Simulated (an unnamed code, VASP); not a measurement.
## Zn2S3: VASP beside the unnamed code

```xyz
5
Lattice="1.8210 1.0513 7.5329 -1.8210 1.0513 7.5329 0.0000 -2.1027 7.5329" Properties=species:S:1:pos:R:3 pbc="T T T"
Zn    0.0000    0.0000    9.0910
Zn    0.0000    0.0000   13.5077
S     0.0000    0.0000    0.0000
S     0.0000    0.0000    4.7943
S     0.0000    0.0000   17.8043
```

Alike in both runs: functional PBE; k mesh 12 × 12 × 12; occupations gaussian, width 0.1 eV; no spin polarisation.

The unnamed code relaxed the structure, and its values are those at the end. VASP's run is a single point on that final structure, the one shown.

```csv
,VASP,unnamed code
version,VASP 6.6.1,unnamed code
potentials or method,"VASP PAW PBE potentials, release 64 (Zn, S)","scalar-relativistic, plane waves, PAW"
plane-wave cutoff (eV),550,420
valence electrons in the cell,42,42
```

|  | VASP | unnamed code | unnamed code less VASP |
| --- | --- | --- | --- |
| gap on the k mesh at the Fermi level (eV) | none | none | - |
| pressure (GPa) | 0.1 | 0.0 | -0.11 |
| rms of the force components (eV/Å) | 0.006 | 0.000 | -0.0058 |

A gap of «none» marks a metal or a gap that the smearing closes.

Run times:

- unnamed code: 128 s of wall time on 1 thread of an Arm Neoverse V2, started by `dft run input.yaml --threads 1 --pin off --max-ram 2560MiB --backend cpu --events-out ev --progress --plain --runs-dir out`.

Each time is that of a single run on a host shared with other jobs, which can slow it. The unnamed code's time covers its whole relaxation, of 6 steps. The unnamed code was a development build.
